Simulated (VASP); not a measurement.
**HfB: single point with PBE**

HfB:

```
Hf B
1.0
     0.00000    2.26284    2.26284
     2.26284    0.00000    2.26284
     2.26284    2.26284    0.00000
Hf B
1 1
Direct
  0.50000 0.50000 0.50000
  0.00000 0.00000 0.00000
```

- Program: VASP 6.6.1
- Task: single point
- Functional: PBE
- Potentials or basis: VASP PAW PBE potentials, release 64 (Hf_pv, B)
- Cutoff: 500 eV
- k mesh: 15 × 15 × 15
- Occupations: fermi-dirac, width 0.02 eV
- Spin: no spin polarisation

```
Pressure               : 50.3 GPa
Band gap on the k mesh : zero (an odd number of electrons rules out a gap without spin polarisation)
```

Levels at points of the mesh, in eV from the Fermi level:
```
           k point  band 5  band 6  band 7  band 8  band 9  band 10
(0.00, 0.00, 0.00)    2.26    2.26    2.26    4.15    4.15     4.15
```

Wall time 18 s on 1 thread of Intel Xeon 8481C (shared host), peak memory 0.17 GiB.

Caveat: the cell stands under pressure; spin-orbit coupling is left out, which moves the levels of the heavy elements; an odd number of electrons without spin polarisation forces a metal; a magnetic or distorted state may lie lower.
